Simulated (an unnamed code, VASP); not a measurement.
## One calculation of Lu3Si2N3, two programs

```
CELL_PARAMETERS angstrom
-0.00009 -3.43180 -0.00038
3.43046 0.00009 -0.00094
-1.71758 1.71683 9.24064
ATOMIC_POSITIONS crystal
Lu 0.99999 0.00001 0.00000
Lu 0.37597 0.37590 0.75194
Lu 0.62405 0.62410 0.24806
Si 0.22705 0.22709 0.45413
Si 0.77296 0.77288 0.54588
N 0.12806 0.12821 0.25618
N 0.87189 0.87182 0.74383
N 0.50003 0.50000 0.99999
```

Change from the starting cell: cell x1, atoms moved at random (sigma 0.15 Å) and cell strained at random (1.5 %), then relaxed without symmetry.

Alike in both runs: functional PBE; k mesh 6 × 6 × 6; occupations gaussian, width 0.2 eV; no spin polarisation.

The unnamed code relaxed the structure, and its values are those at the end. VASP's run is a single point on that final structure, the one shown.

```csv
,VASP,unnamed code
version,VASP 6.6.1,unnamed code
potentials or method,"VASP PAW PBE potentials, release 64 (Lu, Si, N), cutoff 520 eV","scalar-relativistic, plane waves, PAW"
valence electrons in the cell,98,98
```

VASP gave:

```
gap on the k mesh at the Fermi level (eV) : none
pressure (GPa)                            : 0.6
rms of the force components (eV/Å)        : 0.015
```

Task: Which values does the unnamed code return?

Result: gap on the k mesh at the Fermi level (eV): none; pressure (GPa): 0.0; rms of the force components (eV/Å): 0.002.

A gap of «none» marks a metal or a gap that the smearing closes.

Neither program's run includes spin-orbit coupling.

Cost of the runs:

- unnamed code: 6.0 min of wall time on 1 thread of an Intel Xeon 6975P-C (Granite Rapids), started by `dft run input.yaml --threads 1 --pin off --max-ram 2560MiB --backend cpu --events-out ev --progress --plain --runs-dir out`.

Each run was timed once on a shared host, so it is rough. The unnamed code's time covers its whole relaxation, of 7 steps. The unnamed code was a development build. These times show the scale of the cost.
